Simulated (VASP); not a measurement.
# Ag (Fm-3m) in VASP: notebook

Ag is run at these levels: PBE; tasks: single point.

Program: VASP 6.6.1. These are calculated values, not measurements. Logs are shortened: lines on timing, memory, paths and dates and some standing lists are left out, and cuts for length are marked.

### Step 1. The cell of the first run

The structure is cubic, space group Fm-3m (No. 225). Conventional cell: a = 3.882 Å, b = 3.882 Å, c = 3.882 Å, α = 90.00°, β = 90.00°, γ = 90.00°. Within 3.6 Å of Ag (site symmetry m-3m) lie 12 Ag at 2.74 Å.

### Step 2. Single point, PBE (strain -0.050 along x and y, -0.050 along z)

Contents of INCAR:

```
SYSTEM = Ag
PREC     = Accurate       ! precision mode
ENCUT    = 520            ! plane-wave cutoff, eV
EDIFF    = 1E-7           ! SCF threshold, eV
ISMEAR   = 0              ! smearing method
SIGMA    = 0.15           ! smearing width, eV
LREAL    = .False.        ! projectors in reciprocal space
LASPH    = .True.         ! aspherical terms in the spheres
NELM     = 80             ! most SCF steps
ALGO     = Normal         ! electronic algorithm
ISIF     = 2              ! what is computed and relaxed
LWAVE    = .False.        ! write WAVECAR
LCHARG   = .False.        ! write CHGCAR
GGA      = PE             ! functional
NBANDS   = 12             ! bands
```

Contents of KPOINTS:

```
regular mesh
0
Gamma
  20 20 20
  0 0 0
```

Contents of POSCAR:

```
Ag
1.0
    0.0000000000      1.9409450000      1.9409450000
    1.9409450000      0.0000000000      1.9409450000
    1.9409450000      1.9409450000      0.0000000000
Ag
1
Direct
    0.0000000000      0.0000000000      0.0000000000
```

Potentials or basis: VASP PAW PBE potentials, release 64 (Ag).

Command:

```console
> cat potpaw_PBE.64/Ag/POTCAR > POTCAR
> mpirun -np 1 vasp_std > vasp.out
```

OUTCAR:

```text
SYSTEM = Ag
   PREC = Accurate
   ENCUT = 520
   EDIFF = 1E-7
   ISMEAR = 0
   LREAL = .False.
   LASPH = .True.
   NELM = 80
   ISIF = 2
   GGA = PE

 ion  position               nearest neighbor table
   1  0.000  0.000  0.000-

  LATTYP: Found a face centered cubic cell.
 ALAT       =     3.8818900000

  Lattice vectors:

 A1 = (   0.0000000000,   1.9409450000,   1.9409450000)
 A2 = (   1.9409450000,   0.0000000000,   1.9409450000)
 A3 = (   1.9409450000,   1.9409450000,   0.0000000000)

Analysis of symmetry for initial positions (statically):
=====================================================================
 Subroutine PRICEL returns:
 Original cell was already a primitive cell.

 Routine SETGRP: Setting up the symmetry group for a
 face centered cubic supercell.

 Subroutine GETGRP returns: Found 48 space group operations
 (whereof 48 operations were pure point group operations)
 out of a pool of 48 trial point group operations.

The static configuration has the point symmetry O_h .

Analysis of symmetry for dynamics (positions and initial velocities):
=====================================================================
 Subroutine PRICEL returns:
 Original cell was already a primitive cell.

 Routine SETGRP: Setting up the symmetry group for a
 face centered cubic supercell.

 Subroutine GETGRP returns: Found 48 space group operations
 (whereof 48 operations were pure point group operations)
 out of a pool of 48 trial point group operations.

The dynamic configuration has the point symmetry O_h .

 Subroutine INISYM returns: Found 48 space group operations
 (whereof 48 operations are pure point group operations),
 and found     1 'primitive' translations

----------------------------------------------------------------------------------------

                                     Primitive cell

  volume of cell :      14.6241

  direct lattice vectors                    reciprocal lattice vectors
     0.000000000  1.940945000  1.940945000    -0.257606475  0.257606475  0.257606475
     1.940945000  0.000000000  1.940945000     0.257606475 -0.257606475  0.257606475
     1.940945000  1.940945000  0.000000000     0.257606475  0.257606475 -0.257606475

  length of vectors
     2.744910743  2.744910743  2.744910743     0.446187503  0.446187503  0.446187503

  position of ions in fractional coordinates (direct lattice)
     0.000000000  0.000000000  0.000000000

  ion indices of the primitive-cell ions
   primitive index   ion index
                 1           1

----------------------------------------------------------------------------------------

 KPOINTS: regular mesh

Automatic generation of k-mesh.
 Grid dimensions read from file:
 generate k-points for:   20   20   20

 Generating k-lattice:

  Cartesian coordinates                     Fractional coordinates (reciprocal lattice)
    -0.012880324  0.012880324  0.012880324     0.050000000  0.000000000  0.000000000
     0.012880324 -0.012880324  0.012880324     0.000000000  0.050000000  0.000000000
     0.012880324  0.012880324 -0.012880324     0.000000000  0.000000000  0.050000000

  Length of vectors
     0.022309375  0.022309375  0.022309375

  Shift w.r.t. Gamma in fractional coordinates (k-lattice)
     0.000000000  0.000000000  0.000000000

 Subroutine IBZKPT returns following result:
 ===========================================

 Found    256 irreducible k-points:

 Following reciprocal coordinates:
            Coordinates               Weight
  0.000000  0.000000  0.000000      1.000000
  0.050000  0.000000  0.000000      8.000000
  0.100000  0.000000  0.000000      8.000000
  0.150000  0.000000  0.000000      8.000000
  0.200000  0.000000  0.000000      8.000000
  0.250000  0.000000  0.000000      8.000000
[... 16 lines left out ...]
 -0.400000  0.050000  0.000000     24.000000
 -0.350000  0.050000  0.000000     24.000000
 [... further k-points ...]
   k-points           NKPTS =    256   k-points in BZ     NKDIM =    256   number of bands    NBANDS=     12
   number of dos      NEDOS =    301   number of ions     NIONS =      1
   total plane-waves  NPLWV =   8000
   dimension x,y,z NGX =    20 NGY =   20 NGZ =   20
   dimension x,y,z NGXF=    40 NGYF=   40 NGZF=   40
   ions per type =               1
   NGX,Y,Z   is equivalent  to a cutoff of  12.11, 12.11, 12.11 a.u.
   NGXF,Y,Z  is equivalent  to a cutoff of  24.23, 24.23, 24.23 a.u.
 SYSTEM =  Ag
   PREC   = accura    normal or accurate (medium, high low for compatibility)
   ISTART =      0    job   : 0-new  1-cont  2-samecut
   ICHARG =      2    charge: 1-file 2-atom 10-const
   ISPIN  =      1    spin polarized calculation?
   LNONCOLLINEAR =      F non collinear calculations
   LSORBIT =      F    spin-orbit coupling
   LASPH  =      T    aspherical Exc in radial PAW
   ENCUT  =  520.0 eV  38.22 Ry    6.18 a.u.   5.10  5.10  5.10*2*pi/ulx,y,z
   NELM   =     80;   NELMIN=  2; NELMDL= -5     # of ELM steps
   EDIFF  = 0.1E-06   stopping-criterion for ELM
   LREAL  =      F    real-space projection
   EDIFFG = 0.1E-05   stopping-criterion for IOM
   NSW    =      0    number of steps for IOM
   IBRION =     -1    ionic relax: 0-MD 1-quasi-New 2-CG
   NFREE  =      0    steps in history (QN), initial steepest desc. (CG)
   ISIF   =      2    stress and relaxation
   ISYM   =      2    0-nonsym 1-usesym 2-fastsym
   POTIM  = 0.5000    time-step for ionic-motion
   TEBEG  =    0.0;   TEEND  =   0.0 temperature during run
   PSTRESS=    0.0 pullay stress
   NELECT =      11.0000    total number of electrons
   NUPDOWN=      -1.0000    fix difference up-down
   EMIN   =  10.00;   EMAX   =-10.00  energy-range for DOS
   EFERMI =   0.00;   METHOD = LEGACY
   ISMEAR =     0;   SIGMA  =   0.15  broadening in eV -4-tet -1-fermi 0-gaus
   EFERMI_NEDOS =   21; number of points for ismear=-14 and -15
   IALGO  =     38    algorithm
   IMIX   =      4    mixing-type and parameters
     AMIX     =   0.40;   BMIX     =  1.00
     AMIX_MAG =   1.60;   BMIX_MAG =  1.00
  volume/ion in A,a.u.               =      14.62        98.69
  Fermi-wavevector in a.u.,A,eV,Ry     =   1.488844  2.813507 30.159438  2.216656
  Thomas-Fermi vector in A             =   2.601827
   LORBIT       =      0    0 simple, 1 ext, 2 COOP (PROOUT), +10 PAW based schemes
   GGA     = PE    functional components
   LHFCALC =     F    Hartree Fock is set to
   AEXX    =    0.0000 exact exchange contribution
   IVDW    =     0    specifies the selected vdW correction
   LEPSILON=     F    determine dielectric tensor
   LRPA    =     F    only Hartree local field effects (RPA)
 non-spin polarized calculation
 Gauss-broadening in eV      SIGMA  =   0.15
  energy-cutoff  :      520.00
  volume of cell :       14.62
 maximum number of plane-waves:       411
   NGX = 11   NGY = 11   NGZ = 11

 number of electron      11.0000004 magnetization

 Free energy of the ion-electron system (eV)
  ---------------------------------------------------
  ext. energy  EPLUGINS =         0.00000000
  ---------------------------------------------------
  free energy    TOTEN  =        -2.46548205 eV

  energy without entropy =       -2.46304344  energy(sigma->0) =       -2.46426274

 E-fermi :  10.8015     XC(G=0): -13.1520

 val. band max:       10.7727630215   @ k =   0.5000   0.2500   0.1000
 cond. band min:      10.8551669568   @ k =   0.5000   0.3500   0.1500
 fundamental gap:      0.0824039352
 Fermi energy:        10.8015044627

 k-point     1 :       0.0000    0.0000    0.0000
  band No.  band energies     occupation
      1       1.7888      2.00000
      2       5.3242      2.00000
      3       5.3242      2.00000
      4       5.3242      2.00000
      5       6.6791      2.00000
      6       6.6791      2.00000
      7      27.0243      0.00000
      8      31.5219      0.00000
      9      31.5219      0.00000
     10      31.5219      0.00000
     11      36.7641      0.00000
     12      39.1194      0.00000

 k-point     2 :       0.0500    0.0000    0.0000
  band No.  band energies     occupation
      1       1.8780      2.00000
      2       5.2986      2.00000
      3       5.3523      2.00000
      4       5.3523      2.00000
      5       6.6669      2.00000
      6       6.6669      2.00000
      7      27.0893      0.00000
      8      30.8261      0.00000
      9      31.5990      0.00000
     10      31.5990      0.00000
     11      37.2009      0.00000
     12      38.9156      0.00000

 k-point     3 :       0.1000    0.0000    0.0000
  band No.  band energies     occupation
      1       2.1372      2.00000
      2       5.2343      2.00000
      3       5.4278      2.00000
      4       5.4278      2.00000
      5       6.6398      2.00000
      6       6.6398      2.00000
      7      27.1902      0.00000
      8      29.4004      0.00000
      9      31.8150      0.00000
     10      31.8150      0.00000
     11      36.7548      0.00000
     12      38.3994      0.00000
[... 286 lines left out ...]
 k-point    23 :      -0.4000    0.0500    0.0000
  band No.  band energies     occupation
      1       3.3973      2.00000
      2       5.3093      2.00000
      3       5.3715      2.00000
      4       7.3205      2.00000
      5       7.4843      2.00000
      6       9.1433      2.00000
      7      16.8728      0.00000
      8      26.4979      0.00000
      9      29.7008      0.00000
     10      30.8938      0.00000
     11      35.9175      0.00000
     12      36.0196      0.00000

 k-point    24 :      -0.3500    0.0500    0.0000
  band No.  band energies     occupation
      1       3.4656      2.00000
      2       5.3846      2.00000
      3       5.4382      2.00000
      4       6.9468      2.00000
      5       7.2473      2.00000
      6       8.2006      2.00000
      7      18.5961      0.00000
      8      26.8123      0.00000
      9      30.0214      0.00000
     10      31.8055      0.00000
     11      35.6150      0.00000
     12      35.6156      0.00000

 [... further k-points ...]

------------------------ aborting loop because EDIFF is reached ----------------------------------------

  FORCE on cell =-STRESS in cart. coord.  units (eV):
  Direction    XX          YY          ZZ          XY          YZ          ZX
  --------------------------------------------------------------------------------------
  -------------------------------------------------------------------------------------
  Total        2.8935933      2.8935933      2.8935933      0.0000000      0.0000000     -0.0000000
  in kB      317.0139617    317.0139617    317.0139617      0.0000000      0.0000000     -0.0000000
  external PRESSURE =     317.0139617 kB  Pullay stress =       0.0000000 kB

 VOLUME and BASIS-vectors are now :
 -----------------------------------------------------------------------------
  energy-cutoff  :      520.00
  volume of cell :       14.62
      direct lattice vectors                 reciprocal lattice vectors
     0.000000000  1.940945000  1.940945000    -0.257606475  0.257606475  0.257606475
     1.940945000  0.000000000  1.940945000     0.257606475 -0.257606475  0.257606475
     1.940945000  1.940945000  0.000000000     0.257606475  0.257606475 -0.257606475

 POSITION                                       TOTAL-FORCE (eV/Angst)
 -----------------------------------------------------------------------------------
      0.00000      0.00000      0.00000         0.000000      0.000000      0.000000
 -----------------------------------------------------------------------------------
    total drift:                                0.000000      0.000000      0.000000

  FREE ENERGIE OF THE ION-ELECTRON SYSTEM (eV)
  ---------------------------------------------------
  free  energy   TOTEN  =        -2.4654820505 eV

  energy  without entropy=       -2.4630434393  energy(sigma->0) =       -2.46426274
```

It took 31 s on 1 thread of Intel Xeon Platinum 8375C at 2.90GHz (Ice Lake), shared host; peak memory 0.16 GiB.

What came out:

```
Free energy            : -2.4655 eV
Pressure               : 31.7 GPa
Band gap on the k mesh : zero (an odd number of electrons rules out a gap without spin polarisation)
```

Caveat: the cell differs from its parent crystal (strain -0.050 along x and y, -0.050 along z); the cell stands under pressure.

### Step 3. Single point, PBE (strain -0.025 along x and y, -0.025 along z)

Contents of INCAR:

```
  PREC = Accurate
  ENCUT = 520
  EDIFF = 1E-7
  ISMEAR = 0
  SIGMA = 0.15
  LREAL = F
  LASPH = T
  NELM = 100
  ALGO = Normal
  ISIF = 2
  LWAVE = F
  LCHARG = F
  GGA = PE
  NBANDS = 12
```

Contents of KPOINTS:

```
Automatic mesh
0
Gamma
  20 20 20
```

Contents of POSCAR:

```
Ag
1.0
    0.0000000000      1.9920225000      1.9920225000
    1.9920225000      0.0000000000      1.9920225000
    1.9920225000      1.9920225000      0.0000000000
Ag
1
Direct
    0.0000000000      0.0000000000      0.0000000000
```

Potentials or basis: VASP PAW PBE potentials, release 64 (Ag).

Command:

```console
> cat potpaw_PBE.64/Ag/POTCAR > POTCAR
> mpirun -np 1 vasp_std > vasp.out
```

Run time: 55 s. Hardware: 1 thread of Intel Xeon Platinum 8375C at 2.90GHz (Ice Lake), shared host; peak memory 0.17 GiB.

It converged, with:

```yaml
Free_energy: -2.6359 eV
Pressure: 15.4 GPa
Band_gap_on_the_k_mesh: zero (an odd number of electrons rules out a gap without spin polarisation)
```

Levels at points of the mesh, in eV from the Fermi level:
```
           k point  band 2  band 3  band 4  band 5  band 6  band 7  band 8  band 9  band 10  band 11
(0.00, 0.00, 0.00)   -5.12   -5.12   -5.12   -3.94   -3.94   16.15   20.17   20.17    20.17    25.18
(0.50, 0.00, 0.00)   -5.15   -5.15   -3.03   -3.03   -0.63    4.03   15.39   18.64    18.64    23.96
(0.50, 0.50, 0.00)   -6.82   -3.06   -2.79   -2.79    1.51    7.34   11.03   11.03    18.10    18.25
```

Caveat: the cell differs from its parent crystal (strain -0.025 along x and y, -0.025 along z); the cell stands under pressure.

### Step 4. Single point, PBE (strain +0.025 along x and y, +0.025 along z)

Contents of INCAR:

```
SYSTEM = Ag
  PREC = Accurate
  ENCUT = 520
  EDIFF = 1E-6
  ISMEAR = 0
  SIGMA = 0.15
  LREAL = .FALSE.
  LASPH = .TRUE.
  NELM = 80
  ALGO = Fast
  ISIF = 2
  LWAVE = .FALSE.
  LCHARG = .FALSE.
  GGA = PE
  NBANDS = 12
```

Contents of KPOINTS:

```
Automatic mesh
0
G
  20 20 20
  0 0 0
```

Contents of POSCAR:

```
Ag
1.0
    0.0000000000      2.0941775000      2.0941775000
    2.0941775000      0.0000000000      2.0941775000
    2.0941775000      2.0941775000      0.0000000000
Ag
1
Direct
    0.0000000000      0.0000000000      0.0000000000
```

Command:

```console
> cat potpaw_PBE.64/Ag/POTCAR > POTCAR
> mpirun -np 1 vasp_std > vasp.out
```

Wall time 50 s (1 thread of Intel Xeon Platinum 8375C at 2.90GHz (Ice Lake), shared host); peak memory 0.18 GiB.

Results (log left out):

```yaml
Free_energy: -2.7170 eV
Pressure: -2.5 GPa
Band_gap_on_the_k_mesh: zero (an odd number of electrons rules out a gap without spin polarisation)
```

Levels at points of the mesh, in eV from the Fermi level:
| k point | band 3 | band 4 | band 5 | band 6 | band 7 | band 8 | band 9 | band 10 |
| --- | --- | --- | --- | --- | --- | --- | --- | --- |
| (0.00, 0.00, 0.00) | -4.56 | -4.56 | -3.66 | -3.66 | 15.84 | 18.97 | 18.97 | 18.97 |
| (0.50, 0.00, 0.00) | -4.58 | -2.96 | -2.96 | -0.21 | 3.20 | 15.06 | 17.10 | 17.10 |
| (0.50, 0.50, 0.00) | -2.99 | -2.78 | -2.78 | 1.67 | 6.17 | 10.28 | 10.28 | 16.30 |

Caveat: the cell differs from its parent crystal (strain +0.025 along x and y, +0.025 along z).

### Step 5. Single point, PBE (strain +0.050 along x and y, +0.050 along z)

Contents of INCAR:

```
PREC = Accurate ; ENCUT = 520
EDIFF = 1E-6 ; ISMEAR = 0
SIGMA = 0.15 ; LREAL = False
LASPH = True ; NELM = 60
ALGO = Fast ; ISIF = 2
LWAVE = False ; LCHARG = False
GGA = PE ; NBANDS = 12
```

Contents of KPOINTS:

```
Automatic mesh
0
Gamma
  20 20 20
```

Contents of POSCAR:

```
Ag
1.0
    0.0000000000      2.1452550000      2.1452550000
    2.1452550000      0.0000000000      2.1452550000
    2.1452550000      2.1452550000      0.0000000000
Ag
1
Direct
    0.0000000000      0.0000000000      0.0000000000
```

Command:

```console
> cat potpaw_PBE.64/Ag/POTCAR > POTCAR
> mpirun -np 1 vasp_std > vasp.out
```

It took 49 s on 1 thread of Intel Xeon Platinum 8375C at 2.90GHz (Ice Lake), shared host; peak memory 0.18 GiB.

The run converged. Its results:

```yaml
Free_energy: -2.6750 eV
Pressure: -6.9 GPa
Band_gap_on_the_k_mesh: zero (an odd number of electrons rules out a gap without spin polarisation)
```

Levels at points of the mesh, in eV from the Fermi level:
```
           k point  band 3  band 4  band 5  band 6  band 7  band 8  band 9  band 10
(0.00, 0.00, 0.00)   -4.36   -4.36   -3.57   -3.57   15.61   18.32   18.32    18.32
(0.50, 0.00, 0.00)   -4.37   -2.95   -2.95   -0.05    2.83   14.83   16.34    16.34
(0.50, 0.50, 0.00)   -2.98   -2.79   -2.79    1.71    5.65    9.90    9.90    15.41
```

Caveat: the cell differs from its parent crystal (strain +0.050 along x and y, +0.050 along z); the cell stands under tension.

### Step 6. The runs side by side

```tsv
cell	gap on the mesh (eV)	pressure (GPa)
a = 2.745 Å, angles 60.0°, 1 atom	none	31.7
a = 2.817 Å, angles 60.0°, 1 atom	none	15.4
a = 2.962 Å, angles 60.0°, 1 atom	none	-2.5
a = 3.034 Å, angles 60.0°, 1 atom	none	-6.9
```

Alike in all rows: task single point; level PBE; potentials or basis VASP PAW PBE potentials, release 64 (Ag); no spin polarisation; k mesh 20 × 20 × 20; cutoff (eV) 520; smearing gaussian 0.15 eV.

Caveats: the cell stands under pressure (at least some runs); the cell stands under tension (at least some runs).

Total energies depend on the potentials used, so only differences within one code and one set of settings carry meaning.

The gap in the log of VASP goes by the Fermi energy; the results here count the filled bands.